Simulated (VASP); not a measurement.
## Hf2N: single point with PBEsol

Crystal: Hf2N.

```
Hf N
1.0
     5.36940    0.06761   -0.01008
     0.06761    5.34101   -0.02194
    -0.00615   -0.01339    3.27972
Hf N
4 2
Direct
  0.30514 0.31552 0.00229
  0.71498 0.70473 0.99322
  0.79143 0.20864 0.48451
  0.20563 0.80248 0.50196
  0.00258 0.00491 0.98263
  0.50186 0.50260 0.52120
```

```yaml
Program: VASP 6.6.1
Task: single point
Functional: PBEsol
Potentials_or_basis: VASP PAW PBE potentials, release 64 (Hf_pv, N)
Cutoff: 520 eV
k_mesh: 2 × 2 × 4
Occupations: gaussian, width 0.1 eV
Spin: no spin polarisation
Dipole_correction: no
Further_INCAR_settings: ALGO = Normal; EDIFF = 1e-06; NBANDS = 34
```

The pressure is -7.4 GPa and the largest force is 1.407 eV/Å. The band gap on the k mesh is zero (band 25 reaches 6.90 eV, above the bottom of band 26 at 4.51 eV).

Forces in eV/Å, atoms in the order of the input:
```
Hf  -1.058 -0.911  0.173
Hf   0.215  0.437  0.304
Hf   0.591 -0.484  0.339
Hf   0.096  0.226 -0.229
N    0.247  0.408  0.538
N   -0.091  0.325 -1.124
```

Stress tensor (GPa, compression positive):
```
-8.34 -2.95  0.27
-2.95 -6.04  0.99
 0.27  0.99 -7.77
```

Levels at points of the mesh, in eV from the Fermi level:
| k point | band 23 | band 24 | band 25 | band 26 | band 27 | band 28 |
| --- | --- | --- | --- | --- | --- | --- |
| (0.00, 0.00, 0.00) | -0.19 | 0.83 | 0.99 | 1.04 | 1.17 | 1.41 |
| (0.50, 0.00, 0.00) | -1.15 | -0.91 | 1.30 | 1.48 | 1.70 | 1.78 |
| (0.00, 0.50, 0.00) | -1.10 | -0.88 | 1.26 | 1.39 | 1.77 | 1.84 |
| (0.50, 0.50, 0.00) | -1.37 | -1.29 | 1.05 | 1.16 | 1.27 | 1.52 |
| (0.00, 0.00, 0.50) | -1.32 | -1.26 | -1.18 | -1.08 | 2.07 | 2.27 |
| (0.50, 0.00, 0.50) | -1.20 | -1.14 | -0.99 | -0.78 | 1.59 | 1.76 |
| (0.00, 0.50, 0.50) | -1.27 | -1.15 | -0.94 | -0.83 | 1.74 | 1.91 |
| (0.50, 0.50, 0.50) | -0.77 | -0.73 | -0.61 | -0.59 | 1.09 | 1.21 |

Run time: 56 s on 1 thread of AMD EPYC 7R43 64-Core Processor (Zen 3) (shared host), peak memory 0.16 GiB.

Caveat: the k points lie up to 0.59 Å⁻¹ apart; the PAW data sets were made with another functional, which shifts forces and pressure a little; spin-orbit coupling is left out, which moves the levels of the heavy elements.
